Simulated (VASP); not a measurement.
Input of a VASP 6.6.1 run:

File INCAR:

```
PREC     = Accurate       # precision mode
ENCUT    = 600            # plane-wave cutoff, eV
EDIFF    = 1E-6           # SCF threshold, eV
ISMEAR   = -1             # smearing method
SIGMA    = 0.05           # smearing width, eV
LREAL    = False          # projectors in reciprocal space
LASPH    = True           # aspherical terms in the spheres
NELM     = 120            # most SCF steps
ALGO     = Normal         # electronic algorithm
ISIF     = 2              # what is computed and relaxed
LWAVE    = False          # write WAVECAR
LCHARG   = False          # write CHGCAR
GGA      = PE             # functional
NBANDS   = 11             # bands
GGA_COMPAT= False
```

The input KPOINTS:

```
Automatic mesh
0
Gamma
  15 15 15
```

File POSCAR:

```
Ni
1.0
    0.0000000000      1.7680000000      1.7680000000
    1.7680000000      0.0000000000      1.7680000000
    1.7680000000      1.7680000000      0.0000000000
Ni
1
Direct
    0.0000000000      0.0000000000      0.0000000000
```

Potentials or basis: VASP PAW PBE potentials, release 64 (Ni).

Run with:

```bash
$ cat potpaw_PBE.64/Ni/POTCAR > POTCAR
$ mpirun -np 1 vasp_std > vasp.out
```

Question: Predict the pressure.

Answer: -4.0 GPa.

Question: Predict the band gap on the k mesh.

Answer: Zero (bands 5 and 6 overlap by 0.92 eV).

Caveat: the cell stands under tension; the run has no spin polarisation. Spin polarisation is off, so any magnetic state and its effect on volume and gap are missing.

Time and hardware: the PBE single point behind this took 12 s of wall time on one MPI rank of Intel Xeon Platinum 8259CL (Skylake/Cascade Lake). The host was shared, so the time is rough.
